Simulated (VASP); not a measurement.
Here is a VASP 6.6.1 calculation.

Contents of INCAR:

```
PREC = Accurate
ENCUT = 600
EDIFF = 1E-7
ISMEAR = 0
SIGMA = 0.1
LREAL = F
LASPH = T
NELM = 120
ALGO = Normal
ISIF = 3
LWAVE = F
LCHARG = F
GGA = PE
IBRION = 2
NSW = 100
EDIFFG = -0.01
GGA_COMPAT = F
NELMIN = 4
```

KPOINTS

```
regular mesh
0
Gamma
  12 12 4
```

POSCAR

```
WC
1.0
    3.5740401355      0.0000000000      0.0000000000
   -1.7870200678      3.0952095515      0.0000000000
    0.0000000000      0.0000000000      8.7871208743
W C
4 4
Direct
    0.6666666667      0.3333333333      0.9811379863
    0.0000000000      0.0000000000      0.2139571021
    0.3333333333      0.6666666667      0.4811379863
    0.0000000000      0.0000000000      0.7139571021
    0.6666666667      0.3333333333      0.2166629605
    0.0000000000      0.0000000000      0.4613768711
    0.3333333333      0.6666666667      0.7166629605
    0.0000000000      0.0000000000      0.9613768711
```

Potentials or basis: VASP PAW PBE potentials, release 64 (W_sv, C).

Launch:

```sh
$ cat potpaw_PBE.64/W_sv/POTCAR potpaw_PBE.64/C/POTCAR > POTCAR
$ mpirun -np 1 vasp_std > vasp.out
```

Problem. What does it give for the space group after relaxing (to 0.1 Å)?

Solution. P6_3mc (No. 186).

Problem. Predict the relaxed cell.

Solution. a = 3.582 Å, b = 3.582 Å, c = 8.765 Å, α = 90.00°, β = 90.00°, γ = 120.00°.

Problem. Estimate the band gap on the k mesh.

Solution. Zero (bands 36 and 37 overlap by 0.89 eV).

Step by step:
```tsv
step	energy change (eV)	largest force (eV/Å)	pressure (GPa)	volume (Å³)
1	0.0000	0.0772	0.88	97.21
2	0.0031	0.0525	-2.23	98.15
3	-0.0015	0.0337	-0.26	97.55
4	-0.0021	0.0450	-0.02	97.43
5	-0.0021	0.0461	0.00	97.42
6	-0.0023	0.0142	0.00	97.37
7	-0.0023	0.0083	0.00	97.38
```

Caveat: spin-orbit coupling is left out, which moves the levels of the heavy elements.

Time and hardware: the PBE cell relaxation behind this (8 atoms in its input) took 42 min on one MPI rank of Intel Xeon 8259CL. The host was shared with other jobs, which can slow a run.
